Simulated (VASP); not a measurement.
# ScAl3N4 (P1) in VASP: relaxation of cell and atoms with PBEsol

Aim: the relaxation of cell and atoms of ScAl3N4 with PBEsol.

Everything below comes from runs of VASP 6.6.1. Logs are shortened: lines on timing, memory, paths and dates and some standing lists are left out, and cuts for length are marked.

## 1. The cell of the first run

The typed cell holds 16 atoms: a = 5.580 Å, b = 6.000 Å, c = 6.443 Å, α = 105.57°, β = 90.00°, γ = 117.71°.

## 2. Relaxation of cell and atoms, PBEsol

INCAR reads:

```
PREC     = Accurate       # precision mode
ENCUT    = 600            # plane-wave cutoff, eV
EDIFF    = 1E-6           # SCF threshold, eV
ISMEAR   = 0              # smearing method
SIGMA    = 0.1            # smearing width, eV
LREAL    = Auto         
LASPH    = T              # aspherical terms in the spheres
NELM     = 100            # most SCF steps
ALGO     = Normal         # electronic algorithm
ISIF     = 3              # what is computed and relaxed
LWAVE    = F              # write WAVECAR
LCHARG   = F              # write CHGCAR
GGA      = PS             # functional
IBRION   = 2              # ionic algorithm
NSW      = 100            # ionic steps
EDIFFG   = -0.05          # ionic threshold
```

KPOINTS reads:

```
Automatic mesh
0
Gamma
  4 4 4
```

POSCAR reads:

```
ScAl3N4
1.0
    4.8322500000     -2.7899008383      0.0000000000
   -3.2215000000      0.0000000000     -5.0615000000
    3.2215000000      5.5798016766      0.0000000000
Sc Al N
2 6 8
Direct
    0.3333333300      0.0000000000      0.0000000000
    0.9166666700      0.5000000000      0.1250000000
    0.8333333300      0.0000000000      0.2500000000
    0.3333333300      0.0000000000      0.5000000000
    0.8333333300      0.0000000000      0.7500000000
    0.4166666700      0.5000000000      0.3750000000
    0.9166666700      0.5000000000      0.6250000000
    0.4166666700      0.5000000000      0.8750000000
    0.6423333300      0.6180000000      0.1545000000
    0.1423333300      0.6180000000      0.4045000000
    0.6423333300      0.6180000000      0.6545000000
    0.1423333300      0.6180000000      0.9045000000
    0.7256666700      0.1180000000      0.0295000000
    0.2256666700      0.1180000000      0.2795000000
    0.7256666700      0.1180000000      0.5295000000
    0.2256666700      0.1180000000      0.7795000000
```

Potentials or basis: VASP PAW PBE potentials, release 64 (Sc_sv, Al, N).

Started as:

```sh
cat potpaw_PBE.64/Sc_sv/POTCAR potpaw_PBE.64/Al/POTCAR potpaw_PBE.64/N/POTCAR > POTCAR
mpirun -np 1 vasp_std > vasp.out
```

OUTCAR:

```text
PREC = Accurate
   ENCUT = 600
   EDIFF = 1E-6
   ISMEAR = 0
   LREAL = Auto
   LASPH = T
   NELM = 100
   ISIF = 3
   GGA = PS
   IBRION = 2
   NSW = 100
   EDIFFG = -0.05

 ion  position               nearest neighbor table
   1  0.333  0.000  0.000-  12 1.93  16 1.95  14 1.95  13 1.95   8 3.14   7 3.14   2 3.14   6 3.14
                             2 3.14   8 3.14   3 3.22   5 3.22   4 3.22   4 3.22   3 3.22   5 3.22
   2  0.917  0.500  0.125-  13 1.93  10 1.95  12 1.95   9 1.95   4 3.14   3 3.14   1 3.14   5 3.14
                             3 3.14   1 3.14   8 3.22   6 3.22   7 3.22   7 3.22   8 3.22   6 3.22
   3  0.833  0.000  0.250-   9 1.93  13 1.95  15 1.95  14 1.95   2 3.14   8 3.14   6 3.14   7 3.14
                             6 3.14   2 3.14   4 3.22   1 3.22   5 3.22   5 3.22   1 3.22   4 3.22
   4  0.333  0.000  0.500-  10 1.93  14 1.95  16 1.95  15 1.95   6 3.14   2 3.14   8 3.14   7 3.14
                             6 3.14   7 3.14   5 3.22   3 3.22   1 3.22   1 3.22   3 3.22   5 3.22
   5  0.833  0.000  0.750-  11 1.93  15 1.95  13 1.95  16 1.95   7 3.14   6 3.14   2 3.14   8 3.14
                             7 3.14   8 3.14   1 3.22   4 3.22   3 3.22   3 3.22   1 3.22   4 3.22
   6  0.417  0.500  0.375-  14 1.93  11 1.95   9 1.95  10 1.95   5 3.14   4 3.14   1 3.14   3 3.14
                             4 3.14   3 3.14   2 3.22   7 3.22   8 3.22   8 3.22   7 3.22   2 3.22
   7  0.917  0.500  0.625-  15 1.93  12 1.95  10 1.95  11 1.95   1 3.14   5 3.14   3 3.14   4 3.14
                             5 3.14   4 3.14   6 3.22   8 3.22   2 3.22   2 3.22   8 3.22   6 3.22
   8  0.417  0.500  0.875-  16 1.93   9 1.95  11 1.95  12 1.95   3 3.14   1 3.14   5 3.14   4 3.14
                             1 3.14   5 3.14   7 3.22   2 3.22   6 3.22   6 3.22   7 3.22   2 3.22
   9  0.642  0.618  0.154-   3 1.93   8 1.95   6 1.95   2 1.95
  10  0.142  0.618  0.404-   4 1.93   2 1.95   7 1.95   6 1.95
  11  0.642  0.618  0.654-   5 1.93   6 1.95   8 1.95   7 1.95
  12  0.142  0.618  0.904-   1 1.93   7 1.95   2 1.95   8 1.95
  13  0.726  0.118  0.029-   2 1.93   3 1.95   5 1.95   1 1.95
  14  0.226  0.118  0.279-   6 1.93   4 1.95   1 1.95   3 1.95
  15  0.726  0.118  0.529-   7 1.93   5 1.95   3 1.95   4 1.95
  16  0.226  0.118  0.779-   8 1.93   1 1.95   4 1.95   5 1.95

  LATTYP: Found a base centered monoclinic cell.
 ALAT       =    10.6232382657
 B/A-ratio  =     0.5252448959
 C/A-ratio  =     0.6065005640
 COS(beta)  =    -0.3032502820

  Lattice vectors:

 A1 = (   1.6107500000,  -2.7899008383,  -5.0615000000)
 A2 = (  -3.2215000000,   0.0000000000,  -5.0615000000)
 A3 = (   3.2215000000,   5.5798016766,   0.0000000000)

Analysis of symmetry for initial positions (statically):
=====================================================================
 Subroutine PRICEL returns:
 Original cell was already a primitive cell.

 Routine SETGRP: Setting up the symmetry group for a
 base centered monoclinic supercell.

 Subroutine GETGRP returns: Found  1 space group operations
 (whereof  1 operations were pure point group operations)
 out of a pool of  4 trial point group operations.

The static configuration has the point symmetry C_1 .

Analysis of symmetry for dynamics (positions and initial velocities):
=====================================================================
 Subroutine PRICEL returns:
 Original cell was already a primitive cell.

 Routine SETGRP: Setting up the symmetry group for a
 base centered monoclinic supercell.

 Subroutine GETGRP returns: Found  1 space group operations
 (whereof  1 operations were pure point group operations)
 out of a pool of  4 trial point group operations.

The dynamic configuration has the point symmetry C_1 .

 Subroutine INISYM returns: Found  1 space group operations
 (whereof  1 operations are pure point group operations),
 and found     1 'primitive' translations

----------------------------------------------------------------------------------------

                                     Primitive cell

  volume of cell :     181.9643

  direct lattice vectors                    reciprocal lattice vectors
     4.832250000 -2.789900838  0.000000000     0.155207202 -0.089608920 -0.098784945
    -3.221500000  0.000000000 -5.061500000     0.000000000  0.000000000 -0.197569890
     3.221500000  5.579801677  0.000000000     0.077603601  0.134413379 -0.049392473

  length of vectors
     5.579801677  5.999737036  6.443000000     0.204639926  0.197569890  0.162876922

  position of ions in fractional coordinates (direct lattice)
     0.333333330  0.000000000  0.000000000
     0.916666670  0.500000000  0.125000000
     0.833333330  0.000000000  0.250000000
[... 66 lines left out ...]
  0.000000  0.250000  0.000000      2.000000
[... 16 lines left out ...]
  0.000000  0.500000  0.250000      2.000000
  0.250000  0.500000  0.250000      2.000000
 [... further k-points ...]
   k-points           NKPTS =     36   k-points in BZ     NKDIM =     36   number of bands    NBANDS=     49
   number of dos      NEDOS =    301   number of ions     NIONS =     16
   total plane-waves  NPLWV = 124416
   dimension x,y,z NGX =    48 NGY =   48 NGZ =   54
   dimension x,y,z NGXF=    96 NGYF=   96 NGZF=  108
   ions per type =               2   6   8
   NGX,Y,Z   is equivalent  to a cutoff of  14.30, 13.30, 13.93 a.u.
   NGXF,Y,Z  is equivalent  to a cutoff of  28.60, 26.60, 27.87 a.u.
 SYSTEM =  unknown system
   PREC   = accura    normal or accurate (medium, high low for compatibility)
   ISTART =      0    job   : 0-new  1-cont  2-samecut
   ICHARG =      2    charge: 1-file 2-atom 10-const
   ISPIN  =      1    spin polarized calculation?
   LNONCOLLINEAR =      F non collinear calculations
   LSORBIT =      F    spin-orbit coupling
   LASPH  =      T    aspherical Exc in radial PAW
   ENCUT  =  600.0 eV  44.10 Ry    6.64 a.u.  11.14 11.98 12.87*2*pi/ulx,y,z
   NELM   =    100;   NELMIN=  2; NELMDL= -5     # of ELM steps
   EDIFF  = 0.1E-05   stopping-criterion for ELM
   LREAL  =      T    real-space projection
   EDIFFG = -.5E-01   stopping-criterion for IOM
   NSW    =    100    number of steps for IOM
   IBRION =      2    ionic relax: 0-MD 1-quasi-New 2-CG
   NFREE  =      1    steps in history (QN), initial steepest desc. (CG)
   ISIF   =      3    stress and relaxation
   ISYM   =      2    0-nonsym 1-usesym 2-fastsym
   POTIM  = 0.5000    time-step for ionic-motion
   TEBEG  =    0.0;   TEEND  =   0.0 temperature during run
   PSTRESS=    0.0 pullay stress
   NELECT =      80.0000    total number of electrons
   NUPDOWN=      -1.0000    fix difference up-down
   EMIN   =  10.00;   EMAX   =-10.00  energy-range for DOS
   EFERMI =   0.00;   METHOD = LEGACY
   ISMEAR =     0;   SIGMA  =   0.10  broadening in eV -4-tet -1-fermi 0-gaus
   EFERMI_NEDOS =   21; number of points for ismear=-14 and -15
   IALGO  =     38    algorithm
   IMIX   =      4    mixing-type and parameters
     AMIX     =   0.40;   BMIX     =  1.00
     AMIX_MAG =   1.60;   BMIX_MAG =  1.00
  volume/ion in A,a.u.               =      11.37        76.75
  Fermi-wavevector in a.u.,A,eV,Ry     =   1.244828  2.352384 21.083553  1.549597
  Thomas-Fermi vector in A             =   2.379078
   LORBIT       =      0    0 simple, 1 ext, 2 COOP (PROOUT), +10 PAW based schemes
   GGA     = PS    functional components
   LHFCALC =     F    Hartree Fock is set to
   AEXX    =    0.0000 exact exchange contribution
   IVDW    =     0    specifies the selected vdW correction
   LEPSILON=     F    determine dielectric tensor
   LRPA    =     F    only Hartree local field effects (RPA)
 conjugate gradient relaxation of ions
 non-spin polarized calculation
 Gauss-broadening in eV      SIGMA  =   0.10
  energy-cutoff  :      600.00
  volume of cell :      181.96
 maximum number of plane-waves:      6089
 NGX is ok and might be reduce to    48

--------------------------------------- Ionic step        1  -------------------------------------------

 number of electron      80.0000003 magnetization

 Free energy of the ion-electron system (eV)
  ---------------------------------------------------
  ext. energy  EPLUGINS =         0.00000000
  ---------------------------------------------------
  free energy    TOTEN  =      -129.05568709 eV

  energy without entropy =     -129.05568709  energy(sigma->0) =     -129.05568709

------------------------ aborting loop because EDIFF is reached ----------------------------------------

  FORCE on cell =-STRESS in cart. coord.  units (eV):
  Direction    XX          YY          ZZ          XY          YZ          ZX
  --------------------------------------------------------------------------------------
  -------------------------------------------------------------------------------------
  Total        1.3048554      1.2595862      4.5032589     -0.0615892      0.1981444     -0.0971761
  in kB       11.4891217     11.0905311     39.6507457     -0.5422868      1.7446420     -0.8556258
  external PRESSURE =      20.7434661 kB  Pullay stress =       0.0000000 kB
[... 131 lines left out ...]
  FREE ENERGIE OF THE ION-ELECTRON SYSTEM (eV)
  ---------------------------------------------------
  free  energy   TOTEN  =      -130.2340845756 eV

  energy  without entropy=     -130.2340845756  energy(sigma->0) =     -130.23408458

[... ionic steps 4 to 15 ...]

--------------------------------------- Ionic step       16  -------------------------------------------

 number of electron      80.0000001 magnetization

------------------------ aborting loop because EDIFF is reached ----------------------------------------
[... 95 lines left out ...]
--------------------------------------- Ionic step       18  -------------------------------------------

 number of electron      80.0000001 magnetization

 Free energy of the ion-electron system (eV)
  ---------------------------------------------------
  ext. energy  EPLUGINS =         0.00000000
  ---------------------------------------------------
  free energy    TOTEN  =      -130.55835602 eV

  energy without entropy =     -130.55835602  energy(sigma->0) =     -130.55835602

 E-fermi :   5.7227     XC(G=0): -11.0802

 val. band max:        5.2635557732   @ k =   0.0000   0.0000   0.0000
 cond. band min:       8.6311767534   @ k =   0.0000  -0.2500   0.2500
 fundamental gap:      3.3676209802
 Fermi energy:         5.7227104272

 k-point     1 :       0.0000    0.0000    0.0000
  band No.  band energies     occupation
      1     -41.5658      2.00000
      2     -41.4837      2.00000
      3     -20.6229      2.00000
      4     -20.4618      2.00000
      5     -20.4403      2.00000
      6     -20.3749      2.00000
[... 1237 lines left out ...]
     48      11.0703      0.00000
     49      11.1657      0.00000

 [... further k-points ...]

------------------------ aborting loop because EDIFF is reached ----------------------------------------

  FORCE on cell =-STRESS in cart. coord.  units (eV):
  Direction    XX          YY          ZZ          XY          YZ          ZX
  --------------------------------------------------------------------------------------
  -------------------------------------------------------------------------------------
  Total       -0.0367917      0.0231460     -0.0929417      0.0095206      0.0088185     -0.0041636
  in kB       -0.3285164      0.2066724     -0.8298837      0.0850106      0.0787411     -0.0371767
  external PRESSURE =      -0.3172426 kB  Pullay stress =       0.0000000 kB
[... 31 lines left out ...]
  FREE ENERGIE OF THE ION-ELECTRON SYSTEM (eV)
  ---------------------------------------------------
  free  energy   TOTEN  =      -130.5583560165 eV

  energy  without entropy=     -130.5583560165  energy(sigma->0) =     -130.55835602

 reached required accuracy - stopping structural energy minimisation
```

Run time: 1.5 h. Hardware: 1 thread of Intel Xeon 6975P-C (Granite Rapids), shared host; peak memory 0.51 GiB.

What came out:

* Free energy: -130.5584 eV
* Relaxed volume: 11.21 Å³/atom
* Relaxed cell: a = 5.589 Å, b = 5.885 Å, c = 6.521 Å, α = 106.06°, β = 89.98°, γ = 118.22°
* Space group after relaxing (to 0.1 Å): P1 (No. 1)
* Energy gained by relaxing: 93.9 meV/atom
* Ionic steps: 18
* Pressure after relaxing: 0.0 GPa
* Largest force after relaxing: 0.044 eV/Å
* Band gap on the k mesh: 3.37 eV (least direct gap 3.60 eV)

Forces on the atoms (eV/Å):
```
Sc   0.014 -0.001  0.021
Sc   0.000 -0.003 -0.038
Al  -0.022  0.002  0.002
Al  -0.009 -0.021  0.009
Al   0.009  0.014 -0.001
Al  -0.019 -0.012  0.000
Al   0.014  0.006  0.015
Al   0.000  0.006  0.015
N   -0.029 -0.016 -0.011
N   -0.008 -0.014 -0.008
N    0.026  0.015  0.007
N    0.006 -0.013 -0.011
N    0.016  0.009 -0.040
N    0.008  0.002  0.015
N   -0.015  0.008  0.020
N    0.007  0.016  0.004
```

Stress tensor (GPa, compression positive):
```
-0.03  0.01  0.00
 0.01  0.02  0.01
 0.00  0.01 -0.08
```

Step by step:
```
step  energy change (eV)  largest force (eV/Å)  pressure (GPa)  volume (Å³)
   1              0.0000                3.6944            2.07       181.96
   2             -1.1024                1.0796           -4.55       185.86
   3             -1.1784                0.8365           -3.62       185.03
   4             -1.3479                0.5098            2.14       178.88
   5             -1.3504                0.4944            1.48       179.51
   6             -1.3997                0.3048           -0.10       180.84
   7             -1.4038                0.3434           -0.69       181.37
   8             -1.4386                0.2338           -0.37       180.88
   9             -1.4489                0.3615           -0.07       180.44
  10             -1.4752                0.1808            0.13       179.97
  11             -1.4824                0.2713            0.33       179.55
  12             -1.4916                0.1281           -0.21       179.89
  13             -1.4923                0.1777           -0.41       180.01
  14             -1.4988                0.0993            0.04       179.50
  15             -1.4996                0.0848            0.25       179.25
  16             -1.5017                0.0649           -0.09       179.52
  17             -1.5017                0.0652           -0.09       179.52
  18             -1.5027                0.0441           -0.03       179.43
```

Final structure:
```
Sc Al N
1.0
     4.84052   -2.79340   -0.00677
    -3.22951   -0.01654   -4.91926
     3.26181    5.64703   -0.00248
Sc Al N
2 6 8
Direct
  0.34865 0.03643 0.00162
  0.94053 0.52381 0.13368
  0.82028 0.98890 0.25509
  0.33539 0.00187 0.50734
  0.84076 0.00488 0.74185
  0.40731 0.49099 0.38698
  0.91763 0.49942 0.62442
  0.42112 0.51637 0.86600
  0.59980 0.59056 0.15183
  0.15524 0.61805 0.42778
  0.64953 0.61567 0.64899
  0.14731 0.61805 0.88465
  0.74966 0.10064 0.02494
  0.20103 0.09463 0.29444
  0.71673 0.11147 0.52705
  0.22103 0.13226 0.75936
```

Caveat: the PAW data sets were made with another functional, which shifts forces and pressure a little; the relaxation stopped at a loose force limit of 0.05 eV/Å, so its end isn't a converged minimum. A k mesh can miss the band edges.
